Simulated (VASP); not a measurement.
Runs of VASP 6.6.1 on AuI3. The structure is that of space group Pm-3m (No. 221), or close to it. The cells are those of the table. 

```csv
level,potentials or basis,spin,cell,cutoff (eV),gap on the mesh (eV),pressure (GPa)
PBE,"VASP PAW PBE potentials, release 64 (Au, I)",off,"a = 5.877 Å, 4 atoms",520,none,(a)
PBE,"VASP PAW PBE potentials, release 64 (Au, I)",off,"a = 5.655 Å, 4 atoms",520,none,0.5
PBE,"VASP PAW PBE potentials, release 64 (Au, I)",off,"a = 5.693 Å, 4 atoms",520,none,-0.1
LDA,"VASP PAW LDA potentials, release 64 (Au, I)",off,"a = 5.693 Å, 4 atoms",520,none,-2.7
PBE,"VASP PAW PBE potentials, release 64 (Au, I)",off,"a = 5.731 Å, 4 atoms",520,none,(d)
PBE,"VASP PAW PBE potentials, release 64 (Au, I)",off,"a = 5.693, b = 5.693, c = 5.864 Å, 4 atoms",520,none,-0.8
PBE,"VASP PAW PBE potentials, release 64 (Au, I)",off,"a = 5.823 Å, 4 atoms",520,none,-1.6
PBEsol,"VASP PAW PBE potentials, release 64 (Au, I)",off,"a = 5.693 Å, 4 atoms",520,none,(c)
PBE,"VASP PAW PBE potentials, release 64 (Au, I)",off,"a = 5.616 Å, 4 atoms",520,none,1.1
PBE,"VASP PAW PBE potentials, release 64 (Au, I)",off,"a = 5.587 Å, 4 atoms",520,none,1.7
PBE,"VASP PAW PBE potentials, release 64 (Au, I)","non-collinear, zero start, SOC","a = 5.693 Å, 4 atoms",500,-,0.1
PBE,"VASP PAW PBE potentials, release 64 (Au, I)",off,"a = 5.768 Å, 4 atoms",520,none,(b)
```

Alike in all rows: task single point; k mesh 6 × 6 × 6; smearing gaussian 0.05 eV.

Problem. Fill in the values left out.

Solution. (a) -2.0; (b) -1.0; (c) -1.7; (d) -0.6.

Caveats: spin-orbit coupling is left out, which moves the levels of the heavy elements (at least some runs); the PAW data sets were made with another functional, which shifts forces and pressure a little (at least some runs).

A k mesh can miss the band edges, and rows without SOC leave out spin-orbit coupling on Au, I.

A gap of «none» marks levels without a gap at the run's occupations.

Wall times with 4 atoms in the input: PBEsol single point, 35 s; LDA single point, 37 s; PBE single point (9 runs), 34 to 85 s each; PBE single point with spin-orbit coupling, 5.9 min. They ran on one MPI rank of Intel Xeon 6975P-C (Granite Rapids) or Intel Xeon Platinum 8488C (Sapphire Rapids). Launch command of the longest: `mpirun -np 1 vasp_ncl > vasp.out`. Each time covers all that its run computed. The hosts were shared with other jobs, which can slow a run.
